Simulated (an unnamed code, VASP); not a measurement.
LiCl in VASP and in the unnamed code

```xyz
2
Lattice="0.0000 2.5758 2.5758 2.5758 0.0000 2.5758 2.5758 2.5758 0.0000" Properties=species:S:1:pos:R:3 pbc="T T T"
Li    0.0000    0.0000    0.0000
Cl    2.5758    2.5758    2.5758
```

Alike in both runs: functional PBE; k mesh 8 × 8 × 8; occupations gaussian, width 0.02 eV; no spin polarisation.

The unnamed code relaxed the structure, and its values are those at the end. VASP's run is a single point on that final structure, the one shown.

|  | VASP | unnamed code |
| --- | --- | --- |
| version | VASP 6.6.1 | unnamed code |
| potentials or method | VASP PAW PBE potentials, release 64 (Li_sv, Cl), cutoff 750 eV | scalar-relativistic, plane waves, PAW |
| valence electrons in the cell | 10 | 10 |

```csv
,VASP,unnamed code,unnamed code less VASP
gap on the k mesh at the Fermi level (eV),6.26,6.26,-0.005
least direct gap on the mesh (eV),6.26,6.26,-0.005
pressure (GPa),-0.1,0.0,+0.08
```

Cost of the runs:

- unnamed code: 1.6 s of wall time on 1 thread of an Arm Neoverse V2, started by `dft run input.yaml --threads 1 --pin off --max-ram 2560MiB --backend cpu --events-out ev --progress --plain --runs-dir out`.

Each time is that of a single run on a shared host, so it is rough. The unnamed code's time covers its whole relaxation, of 2 steps. The unnamed code was a development build.
